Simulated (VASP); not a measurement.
# Yb (P6_3/mmc) in VASP: further runs

Runs on Yb. Level: LDA. Tasks: single point.

All numbers are computed with VASP 6.6.1; they aren't measurements. Logs are shortened: lines on timing, memory, paths and dates and some standing lists are left out, and cuts for length are marked.

## (1) The cell of the first run

The structure is hexagonal, space group P6_3/mmc (No. 194). Conventional cell: a = 3.413 Å, b = 3.413 Å, c = 5.602 Å, α = 90.00°, β = 90.00°, γ = 120.00°. Yb (site symmetry -6m2) has 12 Yb at 3.41 to 3.42 Å within 4.5 Å.

This isn't the form of Yb at room conditions, which is fcc.

## (2) Single point, LDA (28.26 Å³/atom)

INCAR reads:

```
  PREC = Accurate
  ENCUT = 520
  EDIFF = 1E-6
  ISMEAR = -1
  SIGMA = 0.1
  LREAL = F
  LASPH = T
  NELM = 80
  ALGO = Normal
  ISIF = 2
  LWAVE = F
  LCHARG = T
  GGA = CA
  LELF = T
  LVHAR = T
  NBANDS = 31
```

KPOINTS reads:

```
Automatic mesh
0
Gamma
  17 17 9
```

POSCAR reads:

```
Yb
1.0
    3.4130652510      0.0000000000      0.0000000000
   -1.7065326255      2.9558012122      0.0000000000
    0.0000000000      0.0000000000      5.6022634106
Yb
2
Direct
    0.3333333333      0.6666666667      0.2500000000
    0.6666666667      0.3333333333      0.7500000000
```

Potentials or basis: VASP PAW PBE potentials, release 64 (Yb).

Launch:

```bash
> cat potpaw_PBE.64/Yb/POTCAR > POTCAR
> mpirun -np 1 vasp_std > vasp.out
```

OUTCAR:

```text
PREC = Accurate
   ENCUT = 520
   EDIFF = 1E-6
   ISMEAR = -1
   LREAL = F
   LASPH = T
   NELM = 80
   ISIF = 2
   GGA = CA

 ion  position               nearest neighbor table
   1  0.333  0.667  0.250-   2 3.42   2 3.42   2 3.42   2 3.42   2 3.42   2 3.42
   2  0.667  0.333  0.750-   1 3.42   1 3.42   1 3.42   1 3.42   1 3.42   1 3.42

  LATTYP: Found a hexagonal cell.
 ALAT       =     3.4130652510
 C/A-ratio  =     1.6414170251

  Lattice vectors:

 A1 = (   3.4130652510,   0.0000000000,   0.0000000000)
 A2 = (  -1.7065326255,   2.9558012122,   0.0000000000)
 A3 = (   0.0000000000,   0.0000000000,   5.6022634106)

Analysis of symmetry for initial positions (statically):
=====================================================================
 Subroutine PRICEL returns:
 Original cell was already a primitive cell.

 Routine SETGRP: Setting up the symmetry group for a
 hexagonal supercell.

 Subroutine GETGRP returns: Found 24 space group operations
 (whereof 12 operations were pure point group operations)
 out of a pool of 24 trial point group operations.

The static configuration has the point symmetry D_3d.
 The point group associated with its full space group is D_6h.

Analysis of symmetry for dynamics (positions and initial velocities):
=====================================================================
 Subroutine PRICEL returns:
 Original cell was already a primitive cell.

 Routine SETGRP: Setting up the symmetry group for a
 hexagonal supercell.

 Subroutine GETGRP returns: Found 24 space group operations
 (whereof 12 operations were pure point group operations)
 out of a pool of 24 trial point group operations.

The dynamic configuration has the point symmetry D_3d.
 The point group associated with its full space group is D_6h.

 Subroutine INISYM returns: Found 24 space group operations
 (whereof 12 operations are pure point group operations),
 and found     1 'primitive' translations

----------------------------------------------------------------------------------------

                                     Primitive cell

  volume of cell :      56.5176

  direct lattice vectors                    reciprocal lattice vectors
     3.413065251  0.000000000  0.000000000     0.292991761  0.169158872  0.000000000
    -1.706532625  2.955801212  0.000000000     0.000000000  0.338317745  0.000000000
     0.000000000  0.000000000  5.602263411     0.000000000  0.000000000  0.178499283

[... 79 lines left out ...]
   LSORBIT =      F    spin-orbit coupling
   LASPH  =      T    aspherical Exc in radial PAW
   ENCUT  =  520.0 eV  38.22 Ry    6.18 a.u.   6.35  6.35 10.42*2*pi/ulx,y,z
   NELM   =     80;   NELMIN=  2; NELMDL= -5     # of ELM steps
   EDIFF  = 0.1E-05   stopping-criterion for ELM
   LREAL  =      F    real-space projection
   EDIFFG = 0.1E-04   stopping-criterion for IOM
   NSW    =      0    number of steps for IOM
   IBRION =     -1    ionic relax: 0-MD 1-quasi-New 2-CG
   NFREE  =      0    steps in history (QN), initial steepest desc. (CG)
   ISIF   =      2    stress and relaxation
   ISYM   =      2    0-nonsym 1-usesym 2-fastsym
   POTIM  = 0.5000    time-step for ionic-motion
   TEBEG  =    0.0;   TEEND  =   0.0 temperature during run
   PSTRESS=    0.0 pullay stress
   NELECT =      48.0000    total number of electrons
   NUPDOWN=      -1.0000    fix difference up-down
   EMIN   =  10.00;   EMAX   =-10.00  energy-range for DOS
   EFERMI =   0.00;   METHOD = LEGACY
   ISMEAR =    -1;   SIGMA  =   0.10  broadening in eV -4-tet -1-fermi 0-gaus
   EFERMI_NEDOS =   21; number of points for ismear=-14 and -15
   IALGO  =     38    algorithm
   IMIX   =      4    mixing-type and parameters
     AMIX     =   0.40;   BMIX     =  1.00
     AMIX_MAG =   1.60;   BMIX_MAG =  1.00
  volume/ion in A,a.u.               =      28.26       190.70
  Fermi-wavevector in a.u.,A,eV,Ry     =   1.550342  2.929721 32.702416  2.403560
  Thomas-Fermi vector in A             =   2.655019
   LORBIT       =      0    0 simple, 1 ext, 2 COOP (PROOUT), +10 PAW based schemes
   GGA     = CA    functional components
   LHFCALC =     F    Hartree Fock is set to
   AEXX    =    0.0000 exact exchange contribution
   IVDW    =     0    specifies the selected vdW correction
   LEPSILON=     F    determine dielectric tensor
   LRPA    =     F    only Hartree local field effects (RPA)
 non-spin polarized calculation
  energy-cutoff  :      520.00
  volume of cell :       56.52
 maximum number of plane-waves:      1541
 NGX is ok and might be reduce to    28

 number of electron      48.0000016 magnetization

 Free energy of the ion-electron system (eV)
  ---------------------------------------------------
  ext. energy  EPLUGINS =         0.00000000
  ---------------------------------------------------
  free energy    TOTEN  =        -8.43015649 eV

  energy without entropy =       -8.26662624  energy(sigma->0) =       -8.34839136

 E-fermi :   2.0240     XC(G=0): -10.9152

 val. band max:        2.0162320579   @ k =   0.3529   0.0000   0.1111
 cond. band min:       2.0271636884   @ k =   0.3529   0.2941   0.1111
 fundamental gap:      0.0109316305
 Fermi energy:         2.0240440732

 k-point     1 :       0.0000    0.0000    0.0000
  band No.  band energies     occupation
      1     -49.2795      2.00000
      2     -49.2290      2.00000
      3     -22.1655      2.00000
      4     -21.5187      2.00000
      5     -21.5187      2.00000
      6     -21.4232      2.00000
[... 805 lines left out ...]
     30       6.5853      0.00000
     31       7.4326      0.00000

 [... further k-points ...]

------------------------ aborting loop because EDIFF is reached ----------------------------------------

  FORCE on cell =-STRESS in cart. coord.  units (eV):
  Direction    XX          YY          ZZ          XY          YZ          ZX
  --------------------------------------------------------------------------------------
  -------------------------------------------------------------------------------------
  Total        1.7356924      1.7356924      1.7454301      0.0000000      0.0000000      0.0000000
  in kB       49.2039535     49.2039535     49.4800014      0.0000000      0.0000000      0.0000000
  external PRESSURE =      49.2959695 kB  Pullay stress =       0.0000000 kB

 VOLUME and BASIS-vectors are now :
 -----------------------------------------------------------------------------
  energy-cutoff  :      520.00
  volume of cell :       56.52
      direct lattice vectors                 reciprocal lattice vectors
     3.413065251  0.000000000  0.000000000     0.292991761  0.169158872  0.000000000
    -1.706532625  2.955801212  0.000000000     0.000000000  0.338317745  0.000000000
     0.000000000  0.000000000  5.602263411     0.000000000  0.000000000  0.178499283

 POSITION                                       TOTAL-FORCE (eV/Angst)
 -----------------------------------------------------------------------------------
     -0.00000      1.97053      1.40057         0.000000     -0.000000      0.000000
      1.70653      0.98527      4.20170        -0.000000      0.000000      0.000000
 -----------------------------------------------------------------------------------
    total drift:                                0.000000     -0.000000      0.000000

  FREE ENERGIE OF THE ION-ELECTRON SYSTEM (eV)
  ---------------------------------------------------
  free  energy   TOTEN  =        -8.4301564854 eV

  energy  without entropy=       -8.2666262414  energy(sigma->0) =       -8.34839136
```

OSZICAR:

```text
N       E                     dE             d eps       ncg     rms          rms(c)
DAV:   1     0.287396951560E+03    0.28740E+03   -0.15628E+04 15161   0.998E+03
DAV:   2     0.450982915682E+02   -0.24230E+03   -0.22932E+03 14914   0.855E+02
DAV:   3     0.158222157289E+01   -0.43516E+02   -0.41867E+02 17183   0.189E+02
[... 23 lines left out ...]
DAV:  27    -0.843020406302E+01    0.79410E-04   -0.32497E-05 13768   0.222E-01    0.102E+00
DAV:  28    -0.843015763426E+01    0.46429E-04   -0.34381E-05 17306   0.170E-01    0.604E-01
DAV:  29    -0.843015033550E+01    0.72988E-05   -0.58341E-05 14110   0.308E-01    0.355E-01
DAV:  30    -0.843015563473E+01   -0.52992E-05   -0.15607E-05 15196   0.475E-02    0.281E-01
DAV:  31    -0.843015648540E+01   -0.85066E-06   -0.32368E-06 12518   0.136E-02
   1 F= -.84301565E+01 E0= -.83483914E+01  d E =-.163530E+00
```

stdout:

```text
POSCAR found type information on POSCAR Yb
 POSCAR found :  1 types and       2 ions
 scaLAPACK will be used
 -----------------------------------------------------------------------------
|                                                                             |
|                                                                             |
|     You enforced a specific xc type in the INCAR file but a different       |
|     I HOPE YOU KNOW WHAT YOU ARE DOING!                                     |
|                                                                             |
 -----------------------------------------------------------------------------

 LDA part: xc-table for (Slater(with rela. corr.)+CA(PZ))
 , standard interpolation
 POSCAR, INCAR and KPOINTS ok, starting setup
 FFT: planning ... GRIDC
 FFT: planning ... GRID_SOFT
 FFT: planning ... GRID
 WAVECAR not read
 entering main loop
```

Run time: 24 min. Hardware: 1 thread of Intel Xeon 8259CL, shared host; peak memory 0.36 GiB.

What came out:

- Free energy: -8.4302 eV
- Pressure: 4.9 GPa
- Band gap on the k mesh: zero (bands 24 and 25 overlap by 0.33 eV)

Caveat: the cell stands under pressure; the PAW data sets were made with another functional, which shifts forces and pressure a little; spin-orbit coupling is left out, which moves the levels of the heavy elements. Spin polarisation is off, so any magnetic state and its effect on volume and gap are missing.

## (3) Single point, LDA

This run uses another cell than the first one, of 29.44 Å³/atom.

INCAR reads:

```
PREC = Accurate
ENCUT = 520
EDIFF = 1E-7
ISMEAR = -1
SIGMA = 0.1
LREAL = F
LASPH = T
NELM = 80
ALGO = Normal
ISIF = 2
LWAVE = F
LCHARG = F
GGA = CA
NBANDS = 31
```

KPOINTS reads:

```
regular mesh
0
Gamma
  17 17 9
```

POSCAR reads:

```
Yb
1.0
    3.4598253802      0.0000000000      0.0000000000
   -1.7299126901      2.9962966719      0.0000000000
    0.0000000000      0.0000000000      5.6790162826
Yb
2
Direct
    0.3333333333      0.6666666667      0.2500000000
    0.6666666667      0.3333333333      0.7500000000
```

Potentials or basis: VASP PAW PBE potentials, release 64 (Yb).

Launch:

```bash
> cat potpaw_PBE.64/Yb/POTCAR > POTCAR
> mpirun -np 1 vasp_std > vasp.out
```

Wall time 20 min (1 thread of Intel Xeon 8259CL, shared host); peak memory 0.37 GiB.

It converged, with:

- Free energy: -8.4370 eV
- Pressure: -0.2 GPa
- Band gap on the k mesh: zero (bands 24 and 25 overlap by 0.28 eV)

Levels at points of the mesh, in eV from the Fermi level:
```tsv
k point	band 21	band 22	band 23	band 24	band 25	band 26	band 27	band 28
(0.00, 0.00, 0.00)	-0.46	-0.46	-0.43	-0.42	1.05	2.89	2.95	2.95
```

Caveat: the PAW data sets were made with another functional, which shifts forces and pressure a little; spin-orbit coupling is left out, which moves the levels of the heavy elements. Spin polarisation is off, so any magnetic state and its effect on volume and gap are missing.

## (4) Single point, LDA (29.44 Å³/atom)

This run uses another cell than the first one, of 29.44 Å³/atom.

INCAR reads:

```
SYSTEM = Yb
  PREC = Accurate
  ENCUT = 520
  EDIFF = 1E-6
  ISMEAR = -1
  SIGMA = 0.1
  LREAL = .FALSE.
  LASPH = .TRUE.
  NELM = 100
  ALGO = Normal
  ISIF = 2
  LWAVE = .FALSE.
  LCHARG = .FALSE.
  GGA = CA
  NBANDS = 31
```

KPOINTS reads:

```
regular mesh
0
G
  17 17 9
  0 0 0
```

POSCAR is that of step 3.

Launch:

```bash
> cat potpaw_PBE.64/Yb/POTCAR > POTCAR
> mpirun -np 1 vasp_std > vasp.out
```

Run time: 18 min. Hardware: 1 thread of Intel Xeon 8259CL, shared host; peak memory 0.37 GiB.

Results (log left out):

```yaml
Free_energy: -8.4370 eV
Pressure: 0.9 GPa
Band_gap_on_the_k_mesh: zero (bands 24 and 25 overlap by 0.28 eV)
```

Levels at points of the mesh, in eV from the Fermi level:
```csv
k point,band 20,band 21,band 22,band 23,band 24,band 25,band 26,band 27,band 28,band 29
"(0.00, 0.00, 0.00)",-0.52,-0.45,-0.45,-0.43,-0.42,1.05,2.89,2.94,2.94,3.64
```

Caveat: the PAW data sets were made with another functional, which shifts forces and pressure a little; spin-orbit coupling is left out, which moves the levels of the heavy elements. Spin polarisation is off, so any magnetic state and its effect on volume and gap are missing.
